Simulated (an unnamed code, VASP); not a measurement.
Ta2As5: VASP beside the unnamed code

File INCAR:

```
ALGO     = Normal         # electronic algorithm
EDIFF    = 1E-6           # SCF threshold, eV
ENCUT    = 520            # plane-wave cutoff, eV
GGA      = PE             # functional
ISIF     = 2              # what is computed and relaxed
ISMEAR   = 0              # smearing method
LASPH    = True           # aspherical terms in the spheres
LCHARG   = False          # write CHGCAR
LREAL    = False          # projectors in reciprocal space
LWAVE    = False          # write WAVECAR
NBANDS   = 32             # bands
NELM     = 100            # most SCF steps
PREC     = Accurate       # precision mode
SIGMA    = 0.1            # smearing width, eV
```

KPOINTS

```
k-points
0
Gamma
  6 6 6
```

File POSCAR:

```
Ta2As5
1.0
    2.3582744000      1.3615503600      7.6314287500
   -2.3582744000      1.3615503600      7.6314287500
    0.0000000000     -2.7231007200      7.6314287500
Ta As
2 5
Direct
    0.2483980100      0.2483980100      0.2483980100
    0.7516019900      0.7516019900      0.7516019900
    0.6229810100      0.6229810100      0.6229810100
    0.1265240000      0.1265240000      0.1265240000
    0.3770189900      0.3770189900      0.3770189900
    0.8734760000      0.8734760000      0.8734760000
    0.0000000000      0.0000000000      0.0000000000
```

Input for the unnamed code:

```yaml
crystal:
  lattice:
    - [2.3582744, 1.36155036, 7.63142875]
    - [-2.3582744, 1.36155036, 7.63142875]
    - [0.0, -2.72310072, 7.63142875]
  atoms:
    - { symbol: Ta, position: [0.24839801, 0.24839801, 0.24839801] }
    - { symbol: Ta, position: [0.75160199, 0.75160199, 0.75160199] }
    - { symbol: As, position: [0.62298101, 0.62298101, 0.62298101] }
    - { symbol: As, position: [0.126524, 0.126524, 0.126524] }
    - { symbol: As, position: [0.37701899, 0.37701899, 0.37701899] }
    - { symbol: As, position: [0.873476, 0.873476, 0.873476] }
    - { symbol: As, position: [0.0, 0.0, 0.0] }
basis:
  ecutwfc: 420
kpoints:
  mp_grid: { grid: [6, 6, 6] }
hamiltonian:
  xc: pbe
scf:
  occupations: { method: gaussian, width: 0.1 }
  lower_state_search: "off"
output:
  forces: true
  stress: true
  eigenvalues: true
```

Change from the starting cell: species swapped into the Cu5Ge2 type (R-3m, No. 166).

Alike in both runs: task single point; functional PBE; k mesh 6 × 6 × 6; occupations gaussian, width 0.1 eV; no spin polarisation.

|  | VASP | unnamed code |
| --- | --- | --- |
| version | VASP 6.6.1 | unnamed code |
| potentials or method | VASP PAW PBE potentials, release 64 (Ta_pv, As) | scalar-relativistic, plane waves, PAW |
| plane-wave cutoff (eV) | 520 | 420 |
| valence electrons in the cell | 47 | 101 |

|  | VASP | unnamed code | unnamed code less VASP |
| --- | --- | --- | --- |
| gap on the k mesh at the Fermi level (eV) | none | none | - |
| pressure (GPa) | -7.8 | -7.9 | -0.11 |
| traceless stress, the component that is largest in VASP (GPa) | 0.10 | 0.10 | +0.001 |
| rms of the force components (eV/Å) | 0.190 | 0.190 | -0.0003 |

Atom by atom the forces differ by 0.001 eV/Å (rms over components). A gap of «none» marks a metal or a gap that the smearing closes. VASP's potentials hold 47 valence electrons a cell and the unnamed code's 101, so a difference there can come from the potentials and not from the codes.

Spin-orbit coupling is off throughout.

Cost of the runs:

|  | VASP | unnamed code |
| --- | --- | --- |
| wall time | not given | 11 s |
| run on | 1 core | 1 thread |
| processor | Intel Xeon 6975P-C (Granite Rapids) | AMD EPYC 7B13 (Zen 3) |
| launch command | `mpirun -np 1 vasp_std > vasp.out` | `dft run input.yaml --threads 1 --pin off --max-ram 2560MiB --backend cpu --events-out ev --progress --plain --runs-dir out` |

Each run was timed once on a host shared with other jobs, which can slow it. A time includes anything else that the run computed. The unnamed code was a development build.
